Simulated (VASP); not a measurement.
# Al2O3 in VASP: notebook, part 2 of 2

VASP 6.6.1.

## 3. Relaxation of cell and atoms, PBEsol+D3(BJ)

This run uses another cell than the first one, of 13.45 Å³/atom, 1.329 times its volume.

INCAR

```
SYSTEM = Al2O3
ALGO     = Normal         ! electronic algorithm
EDIFF    = 1E-6           ! SCF threshold, eV
EDIFFG   = -0.01          ! ionic threshold
ENCUT    = 600            ! plane-wave cutoff, eV
GGA      = PS             ! functional
IBRION   = 2              ! ionic algorithm
ISIF     = 3              ! what is computed and relaxed
ISMEAR   = 0              ! smearing method
ISYM     = 0            
IVDW     = 12             ! dispersion correction
LASPH    = .True.         ! aspherical terms in the spheres
LCHARG   = .False.        ! write CHGCAR
LREAL    = .False.        ! projectors in reciprocal space
LWAVE    = .False.        ! write WAVECAR
NELM     = 80             ! most SCF steps
NSW      = 100            ! ionic steps
PREC     = Accurate       ! precision mode
SIGMA    = 0.01           ! smearing width, eV
```

KPOINTS

```
Automatic mesh
0
Gamma
  4 4 2
  0.5 0.5 0.5
```

POSCAR

```
Al2O3
1.0
    2.8843250000      0.0000000000      0.0000000000
   -1.4421620000      2.4978990000      0.0000000000
    0.0000000000      0.0000000000      9.3367540000
Al O
2 3
Direct
    0.0000000000      0.0000000000      0.1499920000
    0.0000000000      0.0000000000      0.8500080000
    0.3333333333      0.6666666667      0.2223170000
    0.6666666667      0.3333333333      0.0000000000
    0.3333333333      0.6666666667      0.7776830000
```

Potentials or basis: VASP PAW PBE potentials, release 64 (Al, O).

The run is started by

```sh
$ cat potpaw_PBE.64/Al/POTCAR potpaw_PBE.64/O/POTCAR > POTCAR
$ mpirun -np 1 vasp_std > vasp.out
```

OUTCAR:

```text
SYSTEM = Al2O3
   EDIFF = 1E-6
   EDIFFG = -0.01
   ENCUT = 600
   GGA = PS
   IBRION = 2
   ISIF = 3
   ISMEAR = 0
   ISYM = 0
   IVDW = 12
   LASPH = .True.
   LREAL = .False.
   NELM = 80
   NSW = 100
   PREC = Accurate
 IVDW          = 12

 ion  position               nearest neighbor table
   1  0.000  0.000  0.150-   3 1.80   3 1.80   3 1.80   4 2.18   4 2.18   4 2.18   2 2.80
   2  0.000  0.000  0.850-   5 1.80   5 1.80   5 1.80   4 2.18   4 2.18   4 2.18   1 2.80
   3  0.333  0.667  0.222-   1 1.80   1 1.80   1 1.80
   4  0.667  0.333  0.000-   1 2.18   2 2.18   1 2.18   2 2.18   1 2.18   2 2.18
   5  0.333  0.667  0.778-   2 1.80   2 1.80   2 1.80

IMPORTANT INFORMATION: All symmetrisations will be switched off!
NOSYMM: (Re-)initialisation of all symmetry stuff for point group C_1.

----------------------------------------------------------------------------------------

                                     Primitive cell

  volume of cell :      67.2690

  direct lattice vectors                    reciprocal lattice vectors
     2.884325000  0.000000000  0.000000000     0.346701568  0.200168152  0.000000000
    -1.442162000  2.497899000  0.000000000     0.000000000  0.400336443  0.000000000
     0.000000000  0.000000000  9.336754000     0.000000000  0.000000000  0.107103604

  length of vectors
     2.884325000  2.884324990  9.336754000     0.400336441  0.400336443  0.107103604

  position of ions in fractional coordinates (direct lattice)
     0.000000000  0.000000000  0.149992000
     0.000000000  0.000000000  0.850008000
     0.333333333  0.666666667  0.222317000
     0.666666667  0.333333333  0.000000000
     0.333333333  0.666666667  0.777683000

  ion indices of the primitive-cell ions
   primitive index   ion index
                 1           1
                 2           2
                 3           3
                 4           4
                 5           5

----------------------------------------------------------------------------------------

 KPOINTS: Automatic mesh

Automatic generation of k-mesh.
 Grid dimensions read from file:
 generate k-points for:    4    4    2

 Generating k-lattice:

[... 86 lines left out ...]
   GGA     = PS    functional components
   LHFCALC =     F    Hartree Fock is set to
   AEXX    =    0.0000 exact exchange contribution
   IVDW    =    12    specifies the selected vdW correction
   LEPSILON=     F    determine dielectric tensor
   LRPA    =     F    only Hartree local field effects (RPA)
 conjugate gradient relaxation of ions
 non-spin polarized calculation
 Gauss-broadening in eV      SIGMA  =   0.01
  energy-cutoff  :      600.00
  volume of cell :       67.27
 maximum number of plane-waves:      2255
   NGX = 11   NGY = 11   NGZ = 37

--------------------------------------- Ionic step        1  -------------------------------------------

 number of electron      23.9999993 magnetization

 Free energy of the ion-electron system (eV)
  ---------------------------------------------------
  ext. energy  EPLUGINS =         0.00000000
  ---------------------------------------------------
  free energy    TOTEN  =       -38.14657511 eV

  energy without entropy =      -38.14657511  energy(sigma->0) =      -38.14657511

------------------------ aborting loop because EDIFF is reached ----------------------------------------

 Edisp (eV)   -0.64285

 E8    (eV) :    -0.3899
[... 114 lines left out ...]
  FREE ENERGIE OF THE ION-ELECTRON SYSTEM (eV)
  ---------------------------------------------------
  free  energy   TOTEN  =       -38.8161690338 eV

  energy  without entropy=      -38.8161690338  energy(sigma->0) =      -38.81616903

 E-fermi :   2.4732     XC(G=0):  -9.8916

 val. band max:        2.4296374738   @ k =   0.1250   0.1250   0.2500
 cond. band min:       8.4525087764   @ k =   0.1250  -0.1250   0.2500
 fundamental gap:      6.0228713027
 Fermi energy:         2.4732381076

 k-point     1 :       0.1250    0.1250    0.2500
  band No.  band energies     occupation
      1     -15.8685      2.00000
      2     -14.7533      2.00000
      3     -13.9103      2.00000
      4      -2.6136      2.00000
      5      -1.1273      2.00000
      6      -0.3574      2.00000
[... 435 lines left out ...]
      5      -2.4767      2.00000
      6      -1.3654      2.00000
[... 8 lines left out ...]
     15      12.7652      0.00000
     16      13.4279      0.00000

 [... further k-points ...]

[... ionic steps 4 to 23 ...]

--------------------------------------- Ionic step       24  -------------------------------------------

 number of electron      24.0000005 magnetization

------------------------ aborting loop because EDIFF is reached ----------------------------------------
[... 81 lines left out ...]
--------------------------------------- Ionic step       26  -------------------------------------------

 number of electron      24.0000006 magnetization

 Free energy of the ion-electron system (eV)
  ---------------------------------------------------
  ext. energy  EPLUGINS =         0.00000000
  ---------------------------------------------------
  free energy    TOTEN  =       -38.15052370 eV

  energy without entropy =      -38.15052370  energy(sigma->0) =      -38.15052370

 E-fermi :   3.8764     XC(G=0): -10.7050

 val. band max:        3.8141744970   @ k =   0.1250   0.1250   0.2500
 cond. band min:       9.6998039464   @ k =   0.1250  -0.1250   0.2500
 fundamental gap:      5.8856294494
 Fermi energy:         3.8763514254

 k-point     1 :       0.1250    0.1250    0.2500
  band No.  band energies     occupation
      1     -14.5825      2.00000
      2     -13.5383      2.00000
      3     -12.5891      2.00000
      4      -1.2426      2.00000
      5       0.1266      2.00000
      6       0.7663      2.00000
[... 483 lines left out ...]
  FREE ENERGIE OF THE ION-ELECTRON SYSTEM (eV)
  ---------------------------------------------------
  free  energy   TOTEN  =       -38.9677439869 eV

  energy  without entropy=      -38.9677439869  energy(sigma->0) =      -38.96774399

 reached required accuracy - stopping structural energy minimisation
```

OSZICAR:

```text
N       E                     dE             d eps       ncg     rms          rms(c)
DAV:   1     0.150132659366E+03    0.15013E+03   -0.13508E+04  1536   0.150E+03
DAV:   2    -0.325359264613E+02   -0.18267E+03   -0.17842E+03  1944   0.306E+02
DAV:   3    -0.421407447884E+02   -0.96048E+01   -0.95901E+01  2144   0.820E+01
[... 262 lines left out ...]
DAV:   1    -0.381505260923E+02   -0.31060E-03   -0.11562E-02  1536   0.942E-01    0.365E-02
DAV:   2    -0.381505301995E+02   -0.41072E-05   -0.41792E-04  2304   0.185E-01    0.181E-02
DAV:   3    -0.381505255543E+02    0.46452E-05   -0.17948E-05  1968   0.429E-02    0.820E-03
DAV:   4    -0.381505240415E+02    0.15128E-05   -0.63427E-06  2256   0.210E-02    0.326E-03
DAV:   5    -0.381505237038E+02    0.33773E-06   -0.20672E-06  1632   0.187E-02
  26 F= -.38967744E+02 E0= -.38967744E+02  d E =-.711985E-04
```

CONTCAR:

```text
Al2O3
   1.00000000000000
     2.8498939984246383   -0.0000076453293283    0.0000001520915139
    -1.4249531235650994    2.4680770198157282    0.0000001239547140
     0.0000004470120965    0.0000008442714368    7.1778498894974945
  Al              O
     2     3
Direct
     0.0000010648116424    0.9999986072058363    0.1924943146780956
     0.0000013752817624    0.9999989226228677    0.8075056858440668
     0.3333332502286432    0.6666663185910955    0.2871328672270769
     0.6666639754766527    0.3333360791038900    0.9999999981549634
     0.3333336675012961    0.6666667391763131    0.7128671340957977

  0.00000000E+00  0.00000000E+00  0.00000000E+00
  0.00000000E+00  0.00000000E+00  0.00000000E+00
  0.00000000E+00  0.00000000E+00  0.00000000E+00
  0.00000000E+00  0.00000000E+00  0.00000000E+00
  0.00000000E+00  0.00000000E+00  0.00000000E+00
```

Run time: 11 min. Hardware: 1 thread of Intel Xeon Platinum 8488C (Sapphire Rapids), shared host; peak memory 0.24 GiB.

Results:

- Free energy: -38.9677 eV
- Relaxed volume: 10.10 Å³/atom
- Relaxed cell: a = 2.850 Å, b = 2.850 Å, c = 7.178 Å, α = 90.00°, β = 90.00°, γ = 120.00°
- Space group after relaxing (to 0.05 Å): P-6m2 (No. 187)
- Energy gained by relaxing: 35.7 meV/atom
- Ionic steps: 26
- Pressure after relaxing: 0.1 GPa
- Largest force after relaxing: 0.007 eV/Å
- Band gap on the k mesh: 5.89 eV, indirect (least direct gap 5.92 eV)
- Dispersion energy per atom: -0.163 eV

Forces on the atoms (eV/Å):
```
Al   0.000  0.000 -0.007
Al   0.000  0.000  0.007
O    0.000  0.000  0.003
O    0.000  0.000  0.000
O    0.000  0.000 -0.003
```

Step by step:
| step | energy change (eV) | largest force (eV/Å) | pressure (GPa) | volume (Å³) |
| --- | --- | --- | --- | --- |
| 1 | 0.0000 | 0.1553 | -4.33 | 67.27 |
| 2 | -0.0023 | 0.5498 | 4.34 | 63.79 |
| 3 | -0.0267 | 0.2242 | -0.11 | 65.46 |
| 4 | -0.0279 | 0.2738 | -0.08 | 65.09 |
| 5 | -0.0292 | 0.0609 | -0.09 | 65.25 |
| 6 | -0.0299 | 0.0593 | -0.09 | 65.16 |
| 7 | -0.0316 | 0.0577 | -0.06 | 64.91 |
| 8 | -0.0347 | 0.0540 | 0.02 | 64.40 |
| 9 | -0.0395 | 0.0603 | 0.19 | 63.39 |
| 10 | -0.0437 | 0.1728 | 0.66 | 61.38 |
| 11 | -0.0439 | 0.1740 | 0.65 | 61.37 |
| 12 | -0.0442 | 0.1743 | 0.64 | 61.32 |
| 13 | -0.0450 | 0.1781 | 0.62 | 61.23 |
| 14 | -0.0464 | 0.1866 | 0.59 | 61.06 |
| 15 | -0.0495 | 0.2030 | 0.51 | 60.71 |
| 16 | -0.0558 | 0.2295 | 0.41 | 60.00 |
| 17 | -0.0695 | 0.2761 | 0.24 | 58.60 |
| 18 | -0.1016 | 0.3328 | 0.17 | 55.79 |
| 19 | -0.1582 | 0.4981 | 1.66 | 50.18 |
| 20 | -0.1700 | 0.1977 | 0.63 | 49.33 |
| 21 | -0.1706 | 0.2193 | 0.81 | 49.48 |
| 22 | -0.1751 | 0.1437 | 0.55 | 49.83 |
| 23 | -0.1782 | 0.0444 | 0.18 | 50.44 |
| 24 | -0.1783 | 0.0405 | 0.14 | 50.49 |
| 25 | -0.1783 | 0.0413 | 0.14 | 50.47 |
| 26 | -0.1783 | 0.0068 | 0.05 | 50.49 |

Final structure:
```
Al O
1.0
     2.84989   -0.00001    0.00000
    -1.42495    2.46808    0.00000
     0.00000    0.00000    7.17785
Al O
2 3
Direct
  0.00000 0.00000 0.19249
  0.00000 0.00000 0.80751
  0.33333 0.66667 0.28713
  0.66666 0.33334 0.00000
  0.33333 0.66667 0.71287
```

Levels at points of the mesh, in eV from the valence-band top:
```csv
k point,band 9,band 10,band 11,band 12,band 13,band 14,band 15,band 16
"(0.12, 0.12, 0.25)",-1.67,-1.03,-1.00,0.00,7.00,8.82,10.06,11.74
```

Caveat: the k points lie up to 0.64 Å⁻¹ apart in the final cell; the volume moved by over 15 % at a fixed basis, so the end points are rough; the PAW data sets were made with another functional, which shifts forces and pressure a little. A k mesh can miss the band edges.

## 4. Relaxation of cell and atoms, PBEsol

This run uses another cell than the first one, of 13.45 Å³/atom, 1.329 times its volume.

INCAR

```
SYSTEM = Al2O3
  PREC = Accurate
  ENCUT = 600
  EDIFF = 1E-7
  ISMEAR = 0
  SIGMA = 0.01
  LREAL = .FALSE.
  LASPH = .TRUE.
  NELM = 100
  ALGO = Normal
  ISIF = 3
  LWAVE = .FALSE.
  LCHARG = .FALSE.
  GGA = PS
  IBRION = 2
  NSW = 100
  EDIFFG = -0.01
  ISYM = 0
```

KPOINTS is that of step 3.

POSCAR is that of step 3.

The run is started by

```sh
$ cat potpaw_PBE.64/Al/POTCAR potpaw_PBE.64/O/POTCAR > POTCAR
$ mpirun -np 1 vasp_std > vasp.out
```

It took 17 min on 1 thread of Intel Xeon Platinum 8488C (Sapphire Rapids), shared host; peak memory 0.24 GiB.

It converged, with:

```yaml
Free_energy: -38.1787 eV
Relaxed_volume: 11.02 Å³/atom
Relaxed_cell: a = 2.863 Å, b = 2.863 Å, c = 7.759 Å, α = 90.00°, β = 90.00°, γ = 120.00°
Space_group_after_relaxing_to_0.05_Å: P-6m2 (No. 187)
Energy_gained_by_relaxing: 6.4 meV/atom
Ionic_steps: 39
Pressure_after_relaxing: 0.0 GPa
Largest_force_after_relaxing: 0.009 eV/Å
Band_gap_on_the_k_mesh: 5.82 eV, indirect (least direct gap 5.85 eV)
```

Forces on the atoms (eV/Å):
```
Al   0.000  0.000 -0.009
Al   0.000  0.000  0.009
O    0.000  0.000 -0.005
O    0.000  0.000  0.000
O    0.000  0.000  0.005
```

Step by step:
| step | energy change (eV) | largest force (eV/Å) | pressure (GPa) | volume (Å³) |
| --- | --- | --- | --- | --- |
| 1 | 0.0000 | 0.1409 | -2.92 | 67.27 |
| 2 | -0.0011 | 0.3405 | 2.89 | 64.91 |
| 3 | -0.0123 | 0.1660 | -0.05 | 66.05 |
| 4 | -0.0127 | 0.1624 | -0.02 | 65.83 |
| 5 | -0.0133 | 0.0178 | -0.03 | 65.93 |
| 6 | -0.0134 | 0.0170 | -0.03 | 65.90 |
| 7 | -0.0135 | 0.0132 | 0.00 | 65.83 |
| 8 | -0.0137 | 0.0118 | 0.05 | 65.68 |
| 9 | -0.0140 | 0.0099 | 0.16 | 65.38 |
| 10 | -0.0139 | 0.0360 | 0.38 | 64.79 |
| 11 | -0.0141 | 0.0196 | 0.25 | 65.14 |
| 12 | -0.0141 | 0.0201 | 0.25 | 65.14 |
| 13 | -0.0141 | 0.0205 | 0.24 | 65.12 |
| 14 | -0.0142 | 0.0228 | 0.23 | 65.09 |
| 15 | -0.0143 | 0.0269 | 0.21 | 65.04 |
| 16 | -0.0146 | 0.0344 | 0.17 | 64.93 |
| 17 | -0.0151 | 0.0497 | 0.09 | 64.72 |
| 18 | -0.0160 | 0.0796 | -0.08 | 64.29 |
| 19 | -0.0175 | 0.1353 | -0.38 | 63.42 |
| 20 | -0.0199 | 0.2334 | -0.91 | 61.69 |
| 21 | -0.0201 | 0.2317 | -0.91 | 61.61 |
| 22 | -0.0208 | 0.2272 | -0.91 | 61.34 |
| 23 | -0.0222 | 0.2167 | -0.89 | 60.81 |
| 24 | -0.0250 | 0.1930 | -0.82 | 59.75 |
| 25 | -0.0297 | 0.1304 | -0.54 | 57.63 |
| 26 | -0.0281 | 0.0729 | 0.80 | 53.40 |
| 27 | -0.0315 | 0.1310 | 0.16 | 56.11 |
| 28 | -0.0310 | 0.1106 | 0.53 | 54.75 |
| 29 | -0.0314 | 0.1194 | 0.40 | 55.25 |
| 30 | -0.0313 | 0.1172 | 0.43 | 55.12 |
| 31 | -0.0318 | 0.0606 | 0.33 | 55.01 |
| 32 | -0.0319 | 0.0205 | 0.23 | 54.91 |
| 33 | -0.0319 | 0.0217 | 0.21 | 54.90 |
| 34 | -0.0320 | 0.0116 | 0.12 | 54.94 |
| 35 | -0.0320 | 0.0293 | -0.07 | 55.03 |
| 36 | -0.0321 | 0.0163 | -0.08 | 55.07 |
| 37 | -0.0321 | 0.0146 | -0.09 | 55.11 |
| 38 | -0.0321 | 0.0143 | -0.09 | 55.10 |
| 39 | -0.0321 | 0.0086 | 0.00 | 55.09 |

Final structure:
```
Al O
1.0
     2.86321   -0.00002    0.00000
    -1.43162    2.47960    0.00000
     0.00000    0.00000    7.75920
Al O
2 3
Cartesian
  -1.4316 2.4796 1.3875
  -1.4316 2.4796 6.3717
  0.0000 1.6531 2.0647
  1.4316 0.8265 7.7592
  0.0000 1.6531 5.6945
```

Levels at points of the mesh, in eV from the valence-band top:
```
           k point  band 10  band 11  band 12  band 13  band 14  band 15
(0.12, 0.12, 0.25)    -0.95    -0.88     0.00     6.94     8.65     9.83
```

Caveat: the k points lie up to 0.63 Å⁻¹ apart in the final cell; the volume moved by over 15 % at a fixed basis, so the end points are rough; the PAW data sets were made with another functional, which shifts forces and pressure a little.

## 5. Relaxation of cell and atoms, BLYP+D3(BJ)

This run uses another cell than the first one, of 13.45 Å³/atom, 1.329 times its volume.

INCAR

```
SYSTEM = Al2O3
  AGGAC = 1.0
  AGGAX = 1.0
  ALDAC = 0.0
  ALDAX = 1.0
  ALGO = Normal
  EDIFF = 1E-7
  EDIFFG = -0.01
  ENCUT = 600
  GGA = B5
  IBRION = 2
  ISIF = 3
  ISMEAR = 0
  ISYM = 0
  IVDW = 12
  LASPH = .TRUE.
  LCHARG = .FALSE.
  LREAL = .FALSE.
  LWAVE = .FALSE.
  NELM = 80
  NSW = 100
  PREC = Accurate
  SIGMA = 0.01
  VDW_A1 = 0.4298
  VDW_A2 = 4.2359
  VDW_S6 = 1.0
  VDW_S8 = 2.6996
```

KPOINTS is that of step 4.

POSCAR is that of step 4.

The run is started by

```sh
$ cat potpaw_PBE.64/Al/POTCAR potpaw_PBE.64/O/POTCAR > POTCAR
$ mpirun -np 1 vasp_std > vasp.out
```

Wall time 27 min (1 thread of Intel Xeon Platinum 8488C (Sapphire Rapids), shared host); peak memory 0.24 GiB.

It converged, with:

| Property | Result |
| --- | --- |
| Free energy | -36.7542 eV |
| Relaxed volume | 10.05 Å³/atom |
| Relaxed cell | a = 2.870 Å, b = 2.870 Å, c = 7.044 Å, α = 90.00°, β = 90.00°, γ = 120.00° |
| Space group after relaxing (to 0.05 Å) | P-6m2 (No. 187) |
| Energy gained by relaxing | 44.4 meV/atom |
| Ionic steps | 37 |
| Pressure after relaxing | 0.1 GPa |
| Largest force after relaxing | 0.004 eV/Å |
| Band gap on the k mesh | 5.95 eV, indirect (least direct gap 5.98 eV) |
| Dispersion energy per atom | -0.429 eV |

Forces in eV/Å, atoms in the order of the input:
```
Al   0.000  0.000 -0.004
Al   0.000  0.000  0.004
O    0.000  0.000 -0.003
O    0.000  0.000  0.000
O    0.000  0.000  0.003
```

The path:
```tsv
step	energy change (eV)	largest force (eV/Å)	pressure (GPa)	volume (Å³)
1	0.0000	0.1055	-1.58	67.27
2	0.0005	0.2730	1.51	65.98
3	-0.0035	0.0748	-0.12	66.64
4	-0.0043	0.0950	0.01	66.43
5	-0.0043	0.0979	0.01	66.42
6	-0.0053	0.0898	0.01	66.29
7	-0.0080	0.1081	0.01	65.88
8	-0.0124	0.2080	0.01	65.08
9	-0.0166	0.4105	0.10	63.44
10	-0.0023	0.8356	0.56	60.11
11	-0.0118	0.5890	0.38	62.12
12	-0.0119	0.5899	0.38	62.10
13	-0.0123	0.5911	0.37	62.06
14	-0.0130	0.5947	0.34	61.96
15	-0.0145	0.6006	0.29	61.77
16	-0.0175	0.6141	0.19	61.39
17	-0.0234	0.6432	0.01	60.63
18	-0.0348	0.7093	-0.31	59.09
19	-0.0540	0.8712	-0.65	55.98
20	0.0478	1.1012	1.23	49.62
21	-0.0176	1.0875	0.56	54.07
22	-0.0001	1.1774	0.88	51.86
23	0.0137	1.1898	1.08	51.15
24	0.0102	1.1540	0.93	50.77
25	0.0097	1.1061	0.81	50.33
26	0.0021	1.0906	0.78	50.34
27	-0.0201	1.0438	0.71	50.35
28	-0.0610	0.9496	0.58	50.37
29	-0.1289	0.7586	0.33	50.40
30	-0.2080	0.3670	-0.05	50.44
31	-0.1351	0.4768	-0.44	50.47
32	-0.2192	0.3025	-0.28	50.46
33	-0.2211	0.1730	-0.39	50.43
34	-0.2219	0.0421	-0.54	50.40
35	-0.2219	0.0358	-0.53	50.40
36	-0.2221	0.0216	-0.24	50.33
37	-0.2221	0.0040	0.12	50.24
```

Final structure:
```
CELL_PARAMETERS angstrom
2.86983 -0.00001 0.00000
-1.43492 2.48534 0.00000
0.00000 0.00000 7.04423
ATOMIC_POSITIONS crystal
Al 0.00000 0.00000 0.19787
Al 0.00000 0.00000 0.80213
O 0.33333 0.66667 0.29294
O 0.66666 0.33334 0.00000
O 0.33333 0.66667 0.70706
```

Levels at points of the mesh, in eV from the valence-band top:
| k point | band 10 | band 11 | band 12 | band 13 | band 14 | band 15 |
| --- | --- | --- | --- | --- | --- | --- |
| (0.12, 0.12, 0.25) | -1.05 | -0.97 | 0.00 | 7.03 | 8.82 | 10.15 |

Caveat: the k points lie up to 0.63 Å⁻¹ apart in the final cell; the volume moved by over 15 % at a fixed basis, so the end points are rough; the PAW data sets were made with another functional, which shifts forces and pressure a little. A k mesh can miss the band edges.

## 6. Overview

| task | level | cell | cutoff (eV) | gap on the mesh (eV) | pressure (GPa) | relaxed volume (Å³/atom) | largest force (eV/Å) |
| --- | --- | --- | --- | --- | --- | --- | --- |
| single point | PBEsol+D3(BJ) | a = 2.832, b = 2.832, c = 7.193 Å, angles 90.0, 90.0, 118.7°, 5 atoms | 520 | 5.94 | 0.3 | - | 0.03 |
| relaxation of cell and atoms | PBEsol+D3(BJ) | relaxed from a = 2.884, b = 2.884, c = 9.337 Å, angles 90.0, 90.0, 120.0°, 5 atoms | 600 | 5.89 | 0.1 | 10.10 | 0.01 |
| relaxation of cell and atoms | PBEsol | relaxed from a = 2.884, b = 2.884, c = 9.337 Å, angles 90.0, 90.0, 120.0°, 5 atoms | 600 | 5.82 | 0.0 | 11.02 | 0.01 |
| relaxation of cell and atoms | BLYP+D3(BJ) | relaxed from a = 2.884, b = 2.884, c = 9.337 Å, angles 90.0, 90.0, 120.0°, 5 atoms | 600 | 5.95 | 0.1 | 10.05 | - |

Alike in all rows: potentials or basis VASP PAW PBE potentials, release 64 (Al, O); no spin polarisation; k mesh 4 × 4 × 2, shifted; smearing gaussian 0.01 eV.

Caveats: all runs use coarse meshes; the PAW data sets were made with another functional, which shifts forces and pressure a little; the volume moved by over 15 % at a fixed basis, so the end points are rough (some runs).

Total energies depend on the potentials used, so only differences within one code and one set of settings carry meaning.
